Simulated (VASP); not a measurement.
Ga4Sb3As:

```
As Sb Ga
1.0
     4.14041    0.00000    0.00000
    -2.07021    3.58570    0.00000
     0.00000    0.00000   13.52259
As Sb Ga
1 3 4
Direct
  0.66667 0.33333 0.00000
  0.66667 0.33333 0.50000
  0.33333 0.66667 0.75000
  0.33333 0.66667 0.25000
  0.66667 0.33333 0.81250
  0.66667 0.33333 0.31250
  0.33333 0.66667 0.56250
  0.33333 0.66667 0.06250
```

| Quantity | Value |
| --- | --- |
| Program | VASP 6.6.1 |
| Task | relaxation of cell and atoms |
| Functional | PBE |
| Potentials or basis | VASP PAW PBE potentials, release 64 (As, Sb, Ga_d) |
| Cutoff | 600 eV |
| k mesh | 6 × 6 × 2 |
| Occupations | fermi-dirac, width 0.02 eV |
| Spin | no spin polarisation |

At the start: pressure 8.4 GPa; volume 25.10 Å³/atom.

Where does the relaxation end?

Over 23 steps the energy falls by 100.7 meV/atom and the volume is 28.47 Å³/atom (+13.5 %); space group P3m1 (No. 156, to 0.1 Å) before and after.

Step by step:
| step | energy change (eV) | largest force (eV/Å) | pressure (GPa) | volume (Å³) |
| --- | --- | --- | --- | --- |
| 1 | 0.0000 | 1.2129 | 8.45 | 200.76 |
| 2 | -0.6384 | 0.4133 | -2.31 | 241.72 |
| 3 | -0.7237 | 0.5766 | -0.26 | 229.63 |
| 4 | -0.7234 | 0.5878 | -0.07 | 229.03 |
| 5 | -0.7506 | 0.4068 | -0.02 | 228.42 |
| 6 | -0.7819 | 0.2888 | 0.26 | 226.60 |
| 7 | -0.7957 | 0.1930 | 0.01 | 227.87 |
| 8 | -0.7959 | 0.1855 | -0.07 | 228.01 |
| 9 | -0.8036 | 0.1051 | -0.01 | 227.72 |
| 10 | -0.8044 | 0.1076 | 0.03 | 227.60 |
| 11 | -0.8052 | 0.0279 | -0.02 | 227.80 |
| 12 | -0.8052 | 0.0289 | -0.03 | 227.82 |
| 13 | -0.8053 | 0.0112 | 0.05 | 227.60 |
| 14 | -0.8053 | 0.0127 | 0.01 | 227.66 |
| 15 | -0.8053 | 0.0116 | 0.02 | 227.65 |
| 16 | -0.8053 | 0.0125 | 0.03 | 227.65 |
| 17 | -0.8054 | 0.0102 | -0.06 | 227.83 |
| 18 | -0.8054 | 0.0080 | 0.01 | 227.76 |
| 19 | -0.8054 | 0.0080 | -0.02 | 227.78 |
| 20 | -0.8054 | 0.0079 | 0.00 | 227.77 |
| 21 | -0.8054 | 0.0053 | 0.00 | 227.77 |
| 22 | -0.8054 | 0.0055 | 0.00 | 227.77 |
| 23 | -0.8054 | 0.0032 | 0.01 | 227.76 |

Final structure:
```
As Sb Ga
1.0
     4.30898    0.00000    0.00000
    -2.15449    3.73169    0.00000
     0.00000    0.00000   14.16458
As Sb Ga
1 3 4
Direct
  0.66667 0.33333 0.00006
  0.66667 0.33333 0.49966
  0.33333 0.66667 0.75598
  0.33333 0.66667 0.24325
  0.66667 0.33333 0.82313
  0.66667 0.33333 0.30961
  0.33333 0.66667 0.56643
  0.33333 0.66667 0.05188
```

Time and hardware: the PBE cell relaxation behind this (8 atoms in its input) needed 15 min on one MPI rank of Intel Xeon 6975P-C (Granite Rapids). Command: `mpirun -np 1 vasp_std > vasp.out`. The host was shared with other jobs.
